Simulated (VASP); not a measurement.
Input of a VASP 6.6.1 run:

INCAR

```
ALGO     = Normal         # electronic algorithm
DIPOL    = 0.5 0.5 0.311
EDIFF    = 1E-6           # SCF threshold, eV
ENCUT    = 400            # plane-wave cutoff, eV
GGA      = PE             # functional
GGA_COMPAT= False        
IDIPOL   = 3            
ISIF     = 2              # what is computed and relaxed
ISMEAR   = 1              # smearing method
LASPH    = True           # aspherical terms in the spheres
LCHARG   = True           # write CHGCAR
LDIPOL   = True         
LELF     = True           # ELF
LREAL    = False          # projectors in reciprocal space
LVACPOTAV= True         
LVHAR    = True         
LWAVE    = False          # write WAVECAR
NBANDS   = 15             # bands
NELM     = 120            # most SCF steps
NELMDL   = -8           
PREC     = Accurate       # precision mode
SIGMA    = 0.001          # smearing width, eV
```

KPOINTS

```
k-points
0
Gamma
  6 6 1
```

File POSCAR:

```
SiS2
1.0
    3.2881835112      0.0000000000      0.0000000000
   -1.6440917556      2.8476504530      0.0000000000
    0.0000000000      0.0000000000     28.9831125280
Si S
1 2
Direct
    0.0000000000      0.0000000000      0.3105256549
    0.3333333333      0.6666666667      0.3557662750
    0.6666666667      0.3333333333      0.2652850348
```

Potentials or basis: VASP PAW PBE potentials, release 64 (Si, S).

Launch:

```console
$ cat potpaw_PBE.64/Si/POTCAR potpaw_PBE.64/S/POTCAR > POTCAR
$ mpirun -np 1 vasp_std > vasp.out
```

(1) Predict the band gap on the k mesh.

(2) Estimate the largest force.

Answers

(1) 1.44 eV (least direct gap 2.02 eV).

(2) 0.200 eV/Å.

Cost: the PBE single point behind this (3 atoms in its input) took 54 s of wall time on one MPI rank of Intel Xeon (Emerald Rapids). The host was shared, so the time is rough.
